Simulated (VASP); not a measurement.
# Ni (P6/mmm) in VASP: single point with PBEsol

Aim: the single point of Ni with PBEsol.

Everything below comes from runs of VASP 6.6.1. Logs are shortened: lines on timing, memory, paths and dates and some standing lists are left out, and cuts for length are marked.

## Step 1: The cell of the first run

Symmetry: P6/mmm, No. 191, hexagonal system. Conventional cell: a = 3.928 Å, b = 3.928 Å, c = 2.379 Å, α = 90.00°, β = 90.00°, γ = 120.00°. Ni (site symmetry 6/mmm) has 14 Ni at 2.38 to 2.56 Å within 3.1 Å. Ni (site symmetry -6m2) has 11 Ni at 2.27 to 2.56 Å within 3.0 Å.

This isn't the form of Ni at room conditions, which is fcc.

## Step 2: Single point, PBEsol, collinear spin, ferromagnetic start

File INCAR:

```
  PREC = Accurate
  ENCUT = 520
  EDIFF = 1E-6
  ISMEAR = -1
  SIGMA = 0.05
  LREAL = False
  LASPH = True
  NELM = 150
  ALGO = Normal
  ISIF = 2
  LWAVE = False
  LCHARG = True
  ISPIN = 2
  MAGMOM = 0.631 0.679 0.679
  LORBIT = 11
  LMAXMIX = 4
  GGA = PS
  LELF = True
  LVHAR = True
  NBANDS = 26
```

File KPOINTS:

```
Automatic mesh
0
Gamma
  12 12 17
```

File POSCAR:

```
Ni
1.0
    3.9277595133      0.0000000000      0.0000000000
   -1.9638797566      3.4015395184      0.0000000000
    0.0000000000      0.0000000000      2.3786362171
Ni
3
Direct
    1.0000000000      1.0000000000      0.0000000000
    0.3333333333      0.6666666667      0.5000000000
    0.6666666667      0.3333333333      0.5000000000
```

Potentials or basis: VASP PAW PBE potentials, release 64 (Ni).

Started as:

```bash
cat potpaw_PBE.64/Ni/POTCAR > POTCAR
mpirun -np 1 vasp_std > vasp.out
```

OUTCAR:

```text
PREC = Accurate
   ENCUT = 520
   EDIFF = 1E-6
   ISMEAR = -1
   LREAL = False
   LASPH = True
   NELM = 150
   ISIF = 2
   ISPIN = 2
   LORBIT = 11
   GGA = PS

 ion  position               nearest neighbor table
   1  0.000  0.000  0.000-   2 2.56   3 2.56   2 2.56   3 2.56   2 2.56   2 2.56   3 2.56   3 2.56
                             3 2.56   3 2.56   2 2.56   2 2.56
   2  0.333  0.667  0.500-   3 2.27   3 2.27   3 2.27   1 2.56   1 2.56   1 2.56   1 2.56   1 2.56
                             1 2.56
   3  0.667  0.333  0.500-   2 2.27   2 2.27   2 2.27   1 2.56   1 2.56   1 2.56   1 2.56   1 2.56
                             1 2.56

  LATTYP: Found a hexagonal cell.
 ALAT       =     3.9277595133
 C/A-ratio  =     0.6055961952

  Lattice vectors:

 A1 = (   3.9277595133,   0.0000000000,   0.0000000000)
 A2 = (  -1.9638797566,   3.4015395184,   0.0000000000)
 A3 = (   0.0000000000,   0.0000000000,   2.3786362171)

Analysis of symmetry for initial positions (statically):
=====================================================================
 Subroutine PRICEL returns:
 Original cell was already a primitive cell.

 Routine SETGRP: Setting up the symmetry group for a
 hexagonal supercell.

 Subroutine GETGRP returns: Found 24 space group operations
 (whereof 24 operations were pure point group operations)
 out of a pool of 24 trial point group operations.

The static configuration has the point symmetry D_6h.

Analysis of symmetry for dynamics (positions and initial velocities):
=====================================================================
 Subroutine PRICEL returns:
 Original cell was already a primitive cell.

 Routine SETGRP: Setting up the symmetry group for a
 hexagonal supercell.

 Subroutine GETGRP returns: Found 24 space group operations
 (whereof 24 operations were pure point group operations)
 out of a pool of 24 trial point group operations.

The dynamic configuration has the point symmetry D_6h.

Analysis of structural, dynamic, and magnetic symmetry:
=====================================================================
 Subroutine PRICEL returns:
 Original cell was already a primitive cell.

 Routine SETGRP: Setting up the symmetry group for a
 hexagonal supercell.

 Subroutine GETGRP returns: Found 24 space group operations
 (whereof 24 operations were pure point group operations)
 out of a pool of 24 trial point group operations.

The overall configuration has the point symmetry D_6h.

[... 123 lines left out ...]
  Thomas-Fermi vector in A             =   2.702216
   LORBIT       =     11    0 simple, 1 ext, 2 COOP (PROOUT), +10 PAW based schemes
   GGA     = PS    functional components
   LHFCALC =     F    Hartree Fock is set to
   AEXX    =    0.0000 exact exchange contribution
   IVDW    =     0    specifies the selected vdW correction
   LEPSILON=     F    determine dielectric tensor
   LRPA    =     F    only Hartree local field effects (RPA)
 spin polarized calculation
  energy-cutoff  :      520.00
  volume of cell :       31.78
 maximum number of plane-waves:       903
 NGX is ok and might be reduce to    30

 number of electron      29.9999996 magnetization       1.8166193

 Free energy of the ion-electron system (eV)
  ---------------------------------------------------
  ext. energy  EPLUGINS =         0.00000000
  ---------------------------------------------------
  free energy    TOTEN  =       -18.03074533 eV

  energy without entropy =      -17.97949226  energy(sigma->0) =      -18.00511880

 E-fermi :   9.5631     XC(G=0): -13.5842

 val. band max:        9.5617758132   @ k =   0.1667   0.0833   0.4706
 cond. band min:       9.5634472064   @ k =   0.3333   0.3333   0.0588
 fundamental gap:      0.0016713933
 Fermi energy:         9.5631155590

 spin component 1

 k-point     1 :       0.0000    0.0000    0.0000
  band No.  band energies     occupation
      1       0.3317      1.00000
      2       5.1594      1.00000
      3       6.3106      1.00000
      4       6.3106      1.00000
      5       6.3179      1.00000
      6       6.3179      1.00000
[... 685 lines left out ...]
     25      30.4531      0.00000
     26      32.2596      0.00000

 [... further k-points ...]

 spin component 2

 k-point     1 :       0.0000    0.0000    0.0000
  band No.  band energies     occupation
      1       0.3304      1.00000
      2       5.6735      1.00000
      3       6.7708      1.00000
      4       6.7708      1.00000
      5       6.8079      1.00000
      6       6.8079      1.00000
[... 685 lines left out ...]
     25      30.5244      0.00000
     26      32.3735      0.00000

 [... further k-points ...]

------------------------ aborting loop because EDIFF is reached ----------------------------------------

  FORCE on cell =-STRESS in cart. coord.  units (eV):
  Direction    XX          YY          ZZ          XY          YZ          ZX
  --------------------------------------------------------------------------------------
  -------------------------------------------------------------------------------------
  Total       -0.0274594     -0.0274594     -0.0343927     -0.0000000      0.0000000     -0.0000000
  in kB       -1.3843726     -1.3843726     -1.7339161     -0.0000000      0.0000000     -0.0000000
  external PRESSURE =      -1.5008871 kB  Pullay stress =       0.0000000 kB

 VOLUME and BASIS-vectors are now :
 -----------------------------------------------------------------------------
  energy-cutoff  :      520.00
  volume of cell :       31.78
      direct lattice vectors                 reciprocal lattice vectors
     3.927759513  0.000000000  0.000000000     0.254598072  0.146992265  0.000000000
    -1.963879757  3.401539518  0.000000000     0.000000000  0.293984531  0.000000000
     0.000000000  0.000000000  2.378636217     0.000000000  0.000000000  0.420408969

 POSITION                                       TOTAL-FORCE (eV/Angst)
 -----------------------------------------------------------------------------------
      0.00000      0.00000      0.00000        -0.000000      0.000000      0.000000
     -0.00000      2.26769      1.18932        -0.000000     -0.000000      0.000000
      1.96388      1.13385      1.18932         0.000000      0.000000      0.000000
 -----------------------------------------------------------------------------------
    total drift:                               -0.000000      0.000000      0.000000

  FREE ENERGIE OF THE ION-ELECTRON SYSTEM (eV)
  ---------------------------------------------------
  free  energy   TOTEN  =       -18.0307453296 eV

  energy  without entropy=      -17.9794922639  energy(sigma->0) =      -18.00511880

 total charge

# of ion       s       p       d       tot
------------------------------------------
    1        0.493   0.509   8.319   9.321
    2        0.527   0.535   8.351   9.413
    3        0.527   0.535   8.351   9.413
--------------------------------------------------
tot          1.547   1.579  25.021  28.148

 magnetization (x)

# of ion       s       p       d       tot
------------------------------------------
    1       -0.003  -0.022   0.604   0.579
    2       -0.006  -0.020   0.653   0.627
    3       -0.006  -0.020   0.653   0.627
--------------------------------------------------
tot         -0.014  -0.063   1.910   1.833
```

Run time: 5.4 min. Hardware: 1 thread of Intel Xeon Platinum 8375C at 2.90GHz (Ice Lake), shared host; peak memory 0.3 GiB.

What came out:

```
Free energy                                           : -18.0307 eV
Pressure                                              : -0.2 GPa
Net moment                                            : 1.82 μB per cell
Site moments                                          : Ni +0.58, +0.63 (each value once) μB
Valence electrons inside the program's atomic spheres : Ni 9.32, 9.41 (each value once)
```

Caveat: the PAW data sets were made with another functional, which shifts forces and pressure a little.
